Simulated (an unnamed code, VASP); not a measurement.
## Two plane-wave programs on Ni

File INCAR:

```
SYSTEM = Ni
PREC = Accurate ; ENCUT = 520
EDIFF = 1E-6 ; ISMEAR = -1
SIGMA = 0.05 ; LREAL = .False.
LASPH = .True. ; NELM = 150
ALGO = Normal ; ISIF = 2
LWAVE = .False. ; LCHARG = .False.
ISPIN = 2 ; MAGMOM = -0.616 -0.616 -0.63 -0.63
LORBIT = 11 ; LMAXMIX = 4
NBANDS = 32
```

The input KPOINTS:

```
regular mesh
0
Gamma
  17 17 5
  0 0 0
```

Contents of POSCAR:

```
Ni
1.0
    2.3173981191      0.0000000000      0.0000000000
   -1.1586990596      2.0069256419      0.0000000000
    0.0000000000      0.0000000000      7.5978554524
Ni
4
Direct
    0.0000000000      0.0000000000      1.0000000000
    0.0000000000      0.0000000000      0.5000000000
    0.3333333333      0.6666666667      0.2500000000
    0.6666666667      0.3333333333      0.7500000000
```

Input for the unnamed code:

```yaml
crystal:
  lattice:
    - [2.3173981191, 0.0, 0.0]
    - [-1.1586990596, 2.0069256419, 0.0]
    - [0.0, 0.0, 7.5978554524]
  atoms:
    - { symbol: Ni, position: [0.0, 0.0, 1.0], spin: -0.616 }
    - { symbol: Ni, position: [0.0, 0.0, 0.5], spin: -0.616 }
    - { symbol: Ni, position: [0.3333333333, 0.6666666667, 0.25], spin: -0.63 }
    - { symbol: Ni, position: [0.6666666667, 0.3333333333, 0.75], spin: -0.63 }
hamiltonian:
  xc: lda
  pseudopotentials:
    kind: paw
    paw:
      Ni: "pseudopotentials/Ni.paw"
basis:
  ecutwfc: 420
  fft_grid_basis: typed
kpoints:
  mp_grid: { grid: [17, 17, 5], shift: [0, 0, 0] }
magnetization:
  spin_polarized: true
scf:
  occupations: { method: fermi_dirac, width: 0.05 }
  lower_state_search: "off"
output:
  stress: true
  write_density: true
  write_potential: true
  elf: true
  volumetric_format: npy
```

Alike in both runs: task single point; functional LDA; k mesh 17 × 17 × 5; occupations fermi-dirac, width 0.05 eV; collinear spin.

|  | VASP | unnamed code |
| --- | --- | --- |
| version | VASP 6.6.1 | unnamed code |
| potentials or method | VASP PAW LDA potentials, release 64 (Ni) | plane waves (420 eV) with PAW, scalar-relativistic |
| plane-wave cutoff (eV) | 520 | 420 |
| valence electrons in the cell | 40 | 72 |

VASP gave:

- net moment per atom (μB): 0.53
- size of the moment on the site where the two differ most (μB): 0.53

Question: Which values does the unnamed code return?

Answer: net moment per atom (μB): 0.55; size of the moment on the site where the two differ most (μB): 0.58.

The unnamed code warns that its potentials were made for another functional, while VASP's fit it. LDA's correlation is that of Perdew and Zunger in VASP and of Perdew and Wang (1992) in the unnamed code. Site moments also hang on the region over which each program counts them. VASP's potentials hold 40 valence electrons a cell and the unnamed code's 72, so a difference there can come from the potentials and not from the codes.
